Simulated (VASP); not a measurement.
# Rh (Fm-3m) in VASP: a series of runs, part 2 of 2

VASP 6.6.1.

### Step 3. Single point, PBE, collinear spin, ferromagnetic start (15.73 Å³/atom)

INCAR

```
SYSTEM = Rh
PREC = Accurate ; ENCUT = 520
EDIFF = 1E-6 ; ISMEAR = 0
SIGMA = 0.15 ; LREAL = .FALSE.
LASPH = .TRUE. ; NELM = 150
ALGO = Normal ; ISIF = 2
LWAVE = .FALSE. ; LCHARG = .FALSE.
ISPIN = 2 ; MAGMOM = 1
LORBIT = 11 ; NUPDOWN = 1.0
LMAXMIX = 4 ; GGA = PE
NBANDS = 18
```

KPOINTS

```
Automatic mesh
0
G
  22 22 22
  0 0 0
```

POSCAR

```
Rh
1.0
    0.0000000000      1.9887703994      1.9887703994
    1.9887703994      0.0000000000      1.9887703994
    1.9887703994      1.9887703994      0.0000000000
Rh
1
Direct
    0.0000000000      0.0000000000      0.0000000000
```

Potentials or basis: VASP PAW PBE potentials, release 64 (Rh_pv).

Started as:

```bash
$ cat potpaw_PBE.64/Rh_pv/POTCAR > POTCAR
$ mpirun -np 1 vasp_std > vasp.out
```

OUTCAR:

```text
SYSTEM = Rh
   PREC = Accurate
   ENCUT = 520
   EDIFF = 1E-6
   ISMEAR = 0
   LREAL = .FALSE.
   LASPH = .TRUE.
   NELM = 150
   ISIF = 2
   ISPIN = 2
   LORBIT = 11
   NUPDOWN = 1.0
   GGA = PE

 ion  position               nearest neighbor table
   1  0.000  0.000  0.000-

  LATTYP: Found a face centered cubic cell.
 ALAT       =     3.9775407988

  Lattice vectors:

[... 1210 lines left out ...]
     18      45.4302      0.00000

 [... further k-points ...]
[... 5 lines left out ...]
  --------------------------------------------------------------------------------------
  -------------------------------------------------------------------------------------
  Total       -1.5983859     -1.5983859     -1.5983859      0.0000000      0.0000000      0.0000000
  in kB     -162.7827155   -162.7827155   -162.7827155      0.0000000      0.0000000      0.0000000
  external PRESSURE =    -162.7827155 kB  Pullay stress =       0.0000000 kB

 VOLUME and BASIS-vectors are now :
 -----------------------------------------------------------------------------
  energy-cutoff  :      520.00
  volume of cell :       15.73
      direct lattice vectors                 reciprocal lattice vectors
     0.000000000  1.988770399  1.988770399    -0.251411626  0.251411626  0.251411626
     1.988770399  0.000000000  1.988770399     0.251411626 -0.251411626  0.251411626
     1.988770399  1.988770399  0.000000000     0.251411626  0.251411626 -0.251411626

 POSITION                                       TOTAL-FORCE (eV/Angst)
 -----------------------------------------------------------------------------------
      0.00000      0.00000      0.00000         0.000000      0.000000     -0.000000
 -----------------------------------------------------------------------------------
    total drift:                               -0.000000      0.000000      0.000000

  FREE ENERGIE OF THE ION-ELECTRON SYSTEM (eV)
  ---------------------------------------------------
  free  energy   TOTEN  =        -7.0418566813 eV

  energy  without entropy=       -7.0201522937  energy(sigma->0) =       -7.03100449

 total charge

# of ion       s       p       d       tot
------------------------------------------
    1        0.361   6.220   7.003  13.584

 magnetization (x)

# of ion       s       p       d       tot
------------------------------------------
    1       -0.001  -0.001   1.003   1.001
```

stdout:

```text
POSCAR found type information on POSCAR Rh
 POSCAR found :  1 types and       1 ions
 scaLAPACK will be used
 LDA part: xc-table for (Slater+PW92), standard interpolation
 POSCAR, INCAR and KPOINTS ok, starting setup
 FFT: planning ... GRIDC
 FFT: planning ... GRID_SOFT
 FFT: planning ... GRID
 WAVECAR not read
 entering main loop
```

It took 3 min on 1 thread of Oxide Virtual Turin-like, shared host; peak memory 0.22 GiB.

What came out:

```
Free energy                                           : -7.0419 eV
Pressure                                              : -16.3 GPa
Net moment                                            : 1.00 μB per cell
Site moments                                          : Rh +1.00 μB
Valence electrons inside the program's atomic spheres : Rh 13.58
```

Caveat: the cell stands under tension; the total moment is fixed, so each spin has its own Fermi level and the state may be an excited one.

### Step 4. Single point, PBE, collinear spin, ferromagnetic start (15.73 Å³/atom)

INCAR

```
PREC = Accurate ; ENCUT = 520
EDIFF = 1E-6 ; ISMEAR = 0
SIGMA = 0.15 ; LREAL = F
LASPH = T ; NELM = 150
ALGO = Normal ; ISIF = 2
LWAVE = F ; LCHARG = F
ISPIN = 2 ; MAGMOM = 0.25
LORBIT = 11 ; NUPDOWN = 0.25
LMAXMIX = 4 ; GGA = PE
NBANDS = 18
```

KPOINTS

```
regular mesh
0
Gamma
  22 22 22
```

POSCAR is that of step 3.

Started as:

```bash
$ cat potpaw_PBE.64/Rh_pv/POTCAR > POTCAR
$ mpirun -np 1 vasp_std > vasp.out
```

It took 2.8 min on 1 thread of Oxide Virtual Turin-like, shared host; peak memory 0.22 GiB.

It converged, with:

```yaml
Free_energy: -7.1337 eV
Pressure: -21.2 GPa
Net_moment: 0.25 μB per cell
Site_moments: Rh +0.25 μB
Valence_electrons_inside_the_program's_atomic_spheres: Rh 13.58
```

Caveat: the cell stands under tension; the total moment is fixed, so each spin has its own Fermi level and the state may be an excited one.

### Step 5. Single point, PBE, collinear spin, ferromagnetic start (15.73 Å³/atom)

INCAR

```
PREC = Accurate
ENCUT = 520
EDIFF = 1E-7
ISMEAR = 0
SIGMA = 0.15
LREAL = F
LASPH = T
NELM = 150
ALGO = Fast
ISIF = 2
LWAVE = F
LCHARG = F
ISPIN = 2
MAGMOM = 0.875
LORBIT = 11
NUPDOWN = 0.875
LMAXMIX = 4
GGA = PE
NBANDS = 18
```

KPOINTS is that of step 4.

POSCAR is that of step 4.

Potentials or basis: VASP PAW PBE potentials, release 64 (Rh_pv).

Started as:

```bash
$ cat potpaw_PBE.64/Rh_pv/POTCAR > POTCAR
$ mpirun -np 1 vasp_std > vasp.out
```

OUTCAR:

```text
PREC = Accurate
   ENCUT = 520
   EDIFF = 1E-7
   ISMEAR = 0
   LREAL = F
   LASPH = T
   NELM = 150
   ISIF = 2
   ISPIN = 2
   LORBIT = 11
   NUPDOWN = 0.875
   GGA = PE

 ion  position               nearest neighbor table
   1  0.000  0.000  0.000-

  LATTYP: Found a face centered cubic cell.
 ALAT       =     3.9775407988

  Lattice vectors:

 A1 = (   0.0000000000,   1.9887703994,   1.9887703994)
 A2 = (   1.9887703994,   0.0000000000,   1.9887703994)
[... 1218 lines left out ...]
  -------------------------------------------------------------------------------------
  Total       -1.7116878     -1.7116878     -1.7116878      0.0000000     -0.0000000      0.0000000
  in kB     -174.3216011   -174.3216011   -174.3216011      0.0000000     -0.0000000      0.0000000
  external PRESSURE =    -174.3216011 kB  Pullay stress =       0.0000000 kB

 VOLUME and BASIS-vectors are now :
 -----------------------------------------------------------------------------
  energy-cutoff  :      520.00
  volume of cell :       15.73
      direct lattice vectors                 reciprocal lattice vectors
     0.000000000  1.988770399  1.988770399    -0.251411626  0.251411626  0.251411626
     1.988770399  0.000000000  1.988770399     0.251411626 -0.251411626  0.251411626
     1.988770399  1.988770399  0.000000000     0.251411626  0.251411626 -0.251411626

 POSITION                                       TOTAL-FORCE (eV/Angst)
 -----------------------------------------------------------------------------------
      0.00000      0.00000      0.00000         0.000000      0.000000      0.000000
 -----------------------------------------------------------------------------------
    total drift:                               -0.000000      0.000000     -0.000000

  FREE ENERGIE OF THE ION-ELECTRON SYSTEM (eV)
  ---------------------------------------------------
  free  energy   TOTEN  =        -7.0635143997 eV

  energy  without entropy=       -7.0407135706  energy(sigma->0) =       -7.05211399

 total charge

# of ion       s       p       d       tot
------------------------------------------
    1        0.360   6.221   7.002  13.583

 magnetization (x)

# of ion       s       p       d       tot
------------------------------------------
    1       -0.001  -0.001   0.879   0.877
```

It took 3.4 min on 1 thread of Oxide Virtual Turin-like, shared host; peak memory 0.22 GiB.

What came out:

```
Free energy                                           : -7.0635 eV
Pressure                                              : -17.4 GPa
Net moment                                            : 0.88 μB per cell
Site moments                                          : Rh +0.88 μB
Valence electrons inside the program's atomic spheres : Rh 13.58
```

Caveat: the cell stands under tension; the total moment is fixed, so each spin has its own Fermi level and the state may be an excited one.

### Step 6. The runs side by side

| fixed moment (μB) | pressure (GPa) | moment (μB) |
| --- | --- | --- |
| 0.5 | -20.1 | 0.50 |
| 1.0 | -16.3 | 1.00 |
| 0.25 | -21.2 | 0.25 |
| 0.875 | -17.4 | 0.88 |

Alike in all rows: task single point; level PBE; potentials or basis VASP PAW PBE potentials, release 64 (Rh_pv); spin collinear, ferromagnetic start; cell as given; k mesh 22 × 22 × 22; cutoff (eV) 520; smearing gaussian 0.15 eV.

Caveats: the cell stands under tension; the total moment is fixed, so each spin has its own Fermi level and the state may be an excited one.

Absolute energies hang on the potentials; compare differences alone.
